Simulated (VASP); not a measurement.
A run of VASP 6.6.1 is set up as follows.

INCAR

```
PREC = Accurate
ENCUT = 520
EDIFF = 1E-6
ISMEAR = 0
SIGMA = 0.15
LREAL = F
LASPH = T
NELM = 60
ALGO = Normal
ISIF = 2
LWAVE = F
LCHARG = F
GGA = PS
NBANDS = 18
```

KPOINTS

```
Automatic mesh
0
Gamma
  18 18 10
```

File POSCAR:

```
Au
1.0
    2.8129984581      0.0000000000      0.0000000000
   -1.4064992291      2.4361281255      0.0000000000
    0.0000000000      0.0000000000      4.7336000000
Au
2
Direct
    0.3333333333      0.6666666667      0.7500000000
    0.6666666667      0.3333333333      0.2500000000
```

Potentials or basis: VASP PAW PBE potentials, release 64 (Au).

Command:

```sh
$ cat potpaw_PBE.64/Au/POTCAR > POTCAR
$ mpirun -np 1 vasp_std > vasp.out
```

(1) Predict the band gap on the k mesh.

(2) Estimate the pressure.

Results:

(1) zero (bands 11 and 12 overlap by 7.29 eV).

(2) 9.4 GPa.

Caveat: the cell differs from its parent crystal (strain -0.030 along x and y, -0.030 along z); the cell stands under pressure; the PAW data sets were made with another functional, which shifts forces and pressure a little; spin-orbit coupling is left out, which moves the levels of the heavy elements.

The PBEsol single point behind this (2 atoms in its input) took 73 s on one MPI rank of AMD EPYC 7R13 (Zen 3). The host was shared with other jobs.
